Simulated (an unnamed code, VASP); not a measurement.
## SiSn2Ge3 in VASP and in the unnamed code

INCAR

```
SYSTEM = SiSn2Ge3
  ALGO = Normal
  EDIFF = 1E-6
  EDIFFG = -0.04
  ENCUT = 600
  GGA = PE
  IBRION = 2
  ISIF = 3
  ISMEAR = 0
  LASPH = .True.
  LCHARG = .False.
  LREAL = .False.
  LWAVE = .False.
  NELM = 80
  NSW = 90
  PREC = Accurate
  SIGMA = 0.1
```

KPOINTS

```
k-points
0
Gamma
  6 6 4
  0 0 0
```

Contents of POSCAR:

```
SiSn2Ge3
1.0
    4.8101369918      0.0000000000      0.0000000000
   -2.4050684959      4.1657008306      0.0000000000
    0.0000000000      0.0000000000      6.4867635055
Si Sn Ge
1 2 3
Direct
    0.0000000000      0.0000000000      0.0000000000
    0.3333333333      0.6666666667      0.1676545064
    0.6666666667      0.3333333333      0.8323454936
    0.3333333333      0.6666666667      0.6300831094
    0.6666666667      0.3333333333      0.3699168906
    0.0000000000      0.0000000000      0.5000000000
```

Input for the unnamed code:

```yaml
crystal:
  lattice:
    - [4.8101369918, 0.0, 0.0]
    - [-2.4050684959, 4.1657008306, 0.0]
    - [0.0, 0.0, 6.4867635055]
  atoms:
    - { symbol: Si, position: [0.0, 0.0, 0.0] }
    - { symbol: Sn, position: [0.3333333333, 0.6666666667, 0.1676545064] }
    - { symbol: Sn, position: [0.6666666667, 0.3333333333, 0.8323454936] }
    - { symbol: Ge, position: [0.3333333333, 0.6666666667, 0.6300831094] }
    - { symbol: Ge, position: [0.6666666667, 0.3333333333, 0.3699168906] }
    - { symbol: Ge, position: [0.0, 0.0, 0.5] }
basis:
  ecutwfc: 420
kpoints:
  mp_grid: { grid: [6, 6, 4] }
hamiltonian:
  xc: pbe
scf:
  occupations: { method: gaussian, width: 0.1 }
  lower_state_search: "off"
output:
  forces: true
  stress: true
  eigenvalues: true
relax:
  adjacent_minimum: "off"
  f_tol: 0.04
  max_steps: 70
  cell: { stress_tol: 0.4 }
```

Change from the starting cell: species swapped into the Li3LaBi2 type (P-3m1, No. 164).

Alike in both runs: task relaxation of cell and atoms; functional PBE; k mesh 6 × 6 × 4; occupations gaussian, width 0.1 eV; no spin polarisation.

|  | VASP | unnamed code |
| --- | --- | --- |
| version | VASP 6.6.1 | unnamed code |
| potentials or method | VASP PAW PBE potentials, release 64 (Si, Sn_d, Ge_d) | scalar-relativistic, plane waves, PAW |
| plane-wave cutoff (eV) | 600 | 420 |
| valence electrons in the cell | 74 | 74 |

The unnamed code gave:

* gap on the k mesh at the Fermi level, each at its own relaxed structure (eV): none
* relaxed volume (Å³/atom): 21.88
* relaxed length of the cell vector where the two differ most in proportion (Å): 5.902

**Question.** Estimate VASP's values.

**Answer.** gap on the k mesh at the Fermi level, each at its own relaxed structure (eV): none; relaxed volume (Å³/atom): 21.82; relaxed length of the cell vector where the two differ most in proportion (Å): 5.876.

A gap of «none» marks a metal or a gap that the smearing closes.

Cost of the runs:

|  | VASP | unnamed code |
| --- | --- | --- |
| wall time | not given | 157 s |
| run on | 1 core | 1 thread |
| processor | Intel Xeon 6975P-C (Granite Rapids) | Intel Xeon at 2.5 GHz (Skylake/Cascade Lake) |
| launch command | `mpirun -np 1 vasp_std > vasp.out` | `dft run input.yaml --threads 1 --pin off --max-ram 2560MiB --backend cpu --events-out ev --progress --plain --runs-dir out` |

Each time is that of a single run on a shared host, so it is rough. The unnamed code's time covers its whole relaxation, of 8 steps. The unnamed code was a development build. These times show the scale of the cost.
